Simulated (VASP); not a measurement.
# Na (Im-3m) in VASP: single point with PBEsol

Aim: the single point of Na with PBEsol.

Program: VASP 6.6.1. These are calculated values, not measurements. Logs are shortened: lines on timing, memory, paths and dates and some standing lists are left out, and cuts for length are marked.

**1. The cell of the first run**

It takes space group Im-3m (No. 229, cubic). The conventional cell has a = 4.895 Å, b = 4.895 Å, c = 4.895 Å, α = 90.00°, β = 90.00°, γ = 90.00°. Na (site symmetry m-3m) has 14 Na at 4.24 to 4.90 Å within 5.6 Å.

**2. Single point, PBEsol (Cs replaced by Na, lengths x 0.808, strained)**

File INCAR:

```
PREC = Accurate
ENCUT = 500
EDIFF = 1E-6
ISMEAR = 0
SIGMA = 0.1
LREAL = False
LASPH = True
NELM = 120
ALGO = Normal
ISIF = 2
LWAVE = False
LCHARG = False
GGA = PS
NBANDS = 10
GGA_COMPAT = False
```

File KPOINTS:

```
Automatic mesh
0
Gamma
  6 6 6
```

File POSCAR:

```
Na
1.0
   -2.4475624284      2.4475624284      2.4475624284
    2.4475624284     -2.4475624284      2.4475624284
    2.4475624284      2.4475624284     -2.4475624284
Na
1
Direct
    0.0000000000      0.0000000000      0.0000000000
```

Potentials or basis: VASP PAW PBE potentials, release 64 (Na_pv).

The run is started by

```
cat potpaw_PBE.64/Na_pv/POTCAR > POTCAR
mpirun -np 1 vasp_std > vasp.out
```

OUTCAR:

```text
PREC = Accurate
   ENCUT = 500
   EDIFF = 1E-6
   ISMEAR = 0
   LREAL = False
   LASPH = True
   NELM = 120
   ISIF = 2
   GGA = PS

 ion  position               nearest neighbor table
   1  0.000  0.000  0.000-

  LATTYP: Found a body centered cubic cell.
 ALAT       =     4.8951248568

  Lattice vectors:

 A1 = (  -2.4475624284,   2.4475624284,   2.4475624284)
 A2 = (   2.4475624284,  -2.4475624284,   2.4475624284)
 A3 = (   2.4475624284,   2.4475624284,  -2.4475624284)

Analysis of symmetry for initial positions (statically):
=====================================================================
 Subroutine PRICEL returns:
 Original cell was already a primitive cell.

 Routine SETGRP: Setting up the symmetry group for a
 body centered cubic supercell.

 Subroutine GETGRP returns: Found 48 space group operations
 (whereof 48 operations were pure point group operations)
 out of a pool of 48 trial point group operations.

The static configuration has the point symmetry O_h .

Analysis of symmetry for dynamics (positions and initial velocities):
=====================================================================
 Subroutine PRICEL returns:
 Original cell was already a primitive cell.

 Routine SETGRP: Setting up the symmetry group for a
 body centered cubic supercell.

 Subroutine GETGRP returns: Found 48 space group operations
 (whereof 48 operations were pure point group operations)
 out of a pool of 48 trial point group operations.

The dynamic configuration has the point symmetry O_h .

 Subroutine INISYM returns: Found 48 space group operations
 (whereof 48 operations are pure point group operations),
 and found     1 'primitive' translations

----------------------------------------------------------------------------------------

                                     Primitive cell

  volume of cell :      58.6491

  direct lattice vectors                    reciprocal lattice vectors
    -2.447562428  2.447562428  2.447562428     0.000000000  0.204284881  0.204284881
     2.447562428 -2.447562428  2.447562428     0.204284881  0.000000000  0.204284881
     2.447562428  2.447562428 -2.447562428     0.204284881  0.204284881  0.000000000

  length of vectors
     4.239302481  4.239302481  4.239302481     0.288902450  0.288902450  0.288902450

  position of ions in fractional coordinates (direct lattice)
     0.000000000  0.000000000  0.000000000

  ion indices of the primitive-cell ions
   primitive index   ion index
                 1           1

----------------------------------------------------------------------------------------

 KPOINTS: Automatic mesh

Automatic generation of k-mesh.
 Grid dimensions read from file:
 generate k-points for:    6    6    6

 Generating k-lattice:

  Cartesian coordinates                     Fractional coordinates (reciprocal lattice)
     0.000000000  0.034047480  0.034047480     0.166666667  0.000000000  0.000000000
     0.034047480  0.000000000  0.034047480     0.000000000  0.166666667  0.000000000
     0.034047480  0.034047480  0.000000000     0.000000000  0.000000000  0.166666667

  Length of vectors
     0.048150408  0.048150408  0.048150408

  Shift w.r.t. Gamma in fractional coordinates (k-lattice)
     0.000000000  0.000000000  0.000000000

 Subroutine IBZKPT returns following result:
 ===========================================

 Found     16 irreducible k-points:

 Following reciprocal coordinates:
            Coordinates               Weight
  0.000000  0.000000  0.000000      1.000000
  0.166667  0.000000  0.000000     12.000000
  0.333333  0.000000  0.000000     12.000000
  0.500000  0.000000  0.000000      6.000000
  0.166667  0.166667  0.000000     24.000000
  0.333333  0.166667 -0.000000     48.000000
[... 8 lines left out ...]
  0.500000  0.500000  0.333333     12.000000
  0.500000  0.500000  0.500000      1.000000
   k-points           NKPTS =     16   k-points in BZ     NKDIM =     16   number of bands    NBANDS=     10
   number of dos      NEDOS =    301   number of ions     NIONS =      1
   total plane-waves  NPLWV =  32768
   dimension x,y,z NGX =    32 NGY =   32 NGZ =   32
   dimension x,y,z NGXF=    64 NGYF=   64 NGZF=   64
   ions per type =               1
   NGX,Y,Z   is equivalent  to a cutoff of  12.55, 12.55, 12.55 a.u.
   NGXF,Y,Z  is equivalent  to a cutoff of  25.10, 25.10, 25.10 a.u.
 SYSTEM =  unknown system
   PREC   = accura    normal or accurate (medium, high low for compatibility)
   ISTART =      0    job   : 0-new  1-cont  2-samecut
   ICHARG =      2    charge: 1-file 2-atom 10-const
   ISPIN  =      1    spin polarized calculation?
   LNONCOLLINEAR =      F non collinear calculations
   LSORBIT =      F    spin-orbit coupling
   LASPH  =      T    aspherical Exc in radial PAW
   ENCUT  =  500.0 eV  36.75 Ry    6.06 a.u.   7.73  7.73  7.73*2*pi/ulx,y,z
   NELM   =    120;   NELMIN=  2; NELMDL= -5     # of ELM steps
   EDIFF  = 0.1E-05   stopping-criterion for ELM
   LREAL  =      F    real-space projection
   EDIFFG = 0.1E-04   stopping-criterion for IOM
   NSW    =      0    number of steps for IOM
   IBRION =     -1    ionic relax: 0-MD 1-quasi-New 2-CG
   NFREE  =      0    steps in history (QN), initial steepest desc. (CG)
   ISIF   =      2    stress and relaxation
   ISYM   =      2    0-nonsym 1-usesym 2-fastsym
   POTIM  = 0.5000    time-step for ionic-motion
   TEBEG  =    0.0;   TEEND  =   0.0 temperature during run
   PSTRESS=    0.0 pullay stress
   NELECT =       7.0000    total number of electrons
   NUPDOWN=      -1.0000    fix difference up-down
   EMIN   =  10.00;   EMAX   =-10.00  energy-range for DOS
   EFERMI =   0.00;   METHOD = LEGACY
   ISMEAR =     0;   SIGMA  =   0.10  broadening in eV -4-tet -1-fermi 0-gaus
   EFERMI_NEDOS =   21; number of points for ismear=-14 and -15
   IALGO  =     38    algorithm
   IMIX   =      4    mixing-type and parameters
     AMIX     =   0.40;   BMIX     =  1.00
     AMIX_MAG =   1.60;   BMIX_MAG =  1.00
  volume/ion in A,a.u.               =      58.65       395.78
  Fermi-wavevector in a.u.,A,eV,Ry     =   0.806035  1.523185  8.839595  0.649692
  Thomas-Fermi vector in A             =   1.914392
   LORBIT       =      0    0 simple, 1 ext, 2 COOP (PROOUT), +10 PAW based schemes
   GGA     = PS    functional components
   LHFCALC =     F    Hartree Fock is set to
   AEXX    =    0.0000 exact exchange contribution
   IVDW    =     0    specifies the selected vdW correction
   LEPSILON=     F    determine dielectric tensor
   LRPA    =     F    only Hartree local field effects (RPA)
 non-spin polarized calculation
 Gauss-broadening in eV      SIGMA  =   0.10
  energy-cutoff  :      500.00
  volume of cell :       58.65
 maximum number of plane-waves:      1508
   NGX = 15   NGY = 15   NGZ = 15

 number of electron       7.0000011 magnetization

 Free energy of the ion-electron system (eV)
  ---------------------------------------------------
  ext. energy  EPLUGINS =         0.00000000
  ---------------------------------------------------
  free energy    TOTEN  =        -1.22030115 eV

  energy without entropy =       -1.20791774  energy(sigma->0) =       -1.21410945

 E-fermi :  -0.6965     XC(G=0):  -5.4167

 val. band max:       -1.0325113016   @ k =   0.1667   0.1667   0.1667
 cond. band min:      -0.6854057946   @ k =   0.3333   0.1667  -0.0000
 fundamental gap:      0.3471055070
 Fermi energy:        -0.6965293145

 k-point     1 :       0.0000    0.0000    0.0000
  band No.  band energies     occupation
      1     -25.9674      2.00000
      2     -25.9674      2.00000
      3     -25.9674      2.00000
      4      -3.1440      2.00000
      5       8.3542      0.00000
      6       8.3542      0.00000
      7       8.3542      0.00000
      8       8.8277      0.00000
      9       8.8277      0.00000
     10       8.8281      0.00000

 k-point     2 :       0.1667    0.0000    0.0000
  band No.  band energies     occupation
      1     -25.9689      2.00000
      2     -25.9680      2.00000
      3     -25.9674      2.00000
      4      -2.7886      2.00000
      5       5.3897      0.00000
      6       7.0223      0.00000
      7       7.1162      0.00000
      8       7.5009      0.00000
      9       7.9881      0.00000
     10       9.4452      0.00000

 k-point     3 :       0.3333    0.0000    0.0000
  band No.  band energies     occupation
      1     -25.9719      2.00000
      2     -25.9691      2.00000
      3     -25.9673      2.00000
      4      -1.7308      2.00000
      5       2.3966      0.00000
      6       6.1040      0.00000
      7       6.1076      0.00000
      8       6.5315      0.00000
      9       7.0951      0.00000
     10      10.3679      0.00000

 k-point     4 :       0.5000    0.0000    0.0000
  band No.  band energies     occupation
      1     -25.9735      2.00000
      2     -25.9696      2.00000
      3     -25.9673      2.00000
      4      -0.0419      0.00000
      5       0.0579      0.00000
      6       5.7663      0.00000
      7       5.7983      0.00000
      8       6.2070      0.00000
      9       6.7666      0.00000
     10      11.6564      0.00000
[... 118 lines left out ...]
 k-point    14 :      -0.3333    0.3333    0.3333
  band No.  band energies     occupation
      1     -25.9714      2.00000
      2     -25.9709      2.00000
      3     -25.9709      2.00000
      4      -0.3394      0.00000
      5       3.5066      0.00000
      6       3.5066      0.00000
      7       3.7698      0.00000
      8       4.3509      0.00000
      9       7.8028      0.00000
     10      11.1044      0.00000

 k-point    15 :       0.5000    0.5000    0.3333
  band No.  band energies     occupation
      1     -25.9724      2.00000
      2     -25.9715      2.00000
      3     -25.9709      2.00000
      4       1.2908      0.00000
      5       1.4530      0.00000
      6       3.1831      0.00000
      7       3.6881      0.00000
      8       5.3200      0.00000
      9       5.7140      0.00000
     10      11.0136      0.00000

 k-point    16 :       0.5000    0.5000    0.5000
  band No.  band energies     occupation
      1     -25.9721      2.00000
      2     -25.9721      2.00000
      3     -25.9721      2.00000
      4       2.8600      0.00000
      5       2.8600      0.00000
      6       2.8600      0.00000
      7       3.0747      0.00000
      8       3.0747      0.00000
      9       3.9506      0.00000
     10      14.0920      0.00000

------------------------ aborting loop because EDIFF is reached ----------------------------------------

  FORCE on cell =-STRESS in cart. coord.  units (eV):
  Direction    XX          YY          ZZ          XY          YZ          ZX
  --------------------------------------------------------------------------------------
  -------------------------------------------------------------------------------------
  Total       -0.5531645     -0.5531645     -0.5531645      0.0000000     -0.0000000     -0.0000000
  in kB      -15.1113600    -15.1113600    -15.1113600      0.0000000     -0.0000000     -0.0000000
  external PRESSURE =     -15.1113600 kB  Pullay stress =       0.0000000 kB

 VOLUME and BASIS-vectors are now :
 -----------------------------------------------------------------------------
  energy-cutoff  :      500.00
  volume of cell :       58.65
      direct lattice vectors                 reciprocal lattice vectors
    -2.447562428  2.447562428  2.447562428     0.000000000  0.204284881  0.204284881
     2.447562428 -2.447562428  2.447562428     0.204284881  0.000000000  0.204284881
     2.447562428  2.447562428 -2.447562428     0.204284881  0.204284881  0.000000000

 POSITION                                       TOTAL-FORCE (eV/Angst)
 -----------------------------------------------------------------------------------
      0.00000      0.00000      0.00000         0.000000     -0.000000      0.000000
 -----------------------------------------------------------------------------------
    total drift:                                0.000000      0.000000      0.000000

  FREE ENERGIE OF THE ION-ELECTRON SYSTEM (eV)
  ---------------------------------------------------
  free  energy   TOTEN  =        -1.2203011473 eV

  energy  without entropy=       -1.2079177450  energy(sigma->0) =       -1.21410945
```

Wall time 4.4 s (1 thread of Intel Xeon (Emerald Rapids), shared host); peak memory 0.16 GiB.

Results:

```
Free energy            : -1.2203 eV
Pressure               : -1.5 GPa
Band gap on the k mesh : zero (an odd number of electrons rules out a gap without spin polarisation)
```

Caveat: the cell differs from its parent crystal (Cs replaced by Na, lengths x 0.808, strained); the PAW data sets were made with another functional, which shifts forces and pressure a little.

The gap in the log of VASP goes by the Fermi energy; the results here count the filled bands.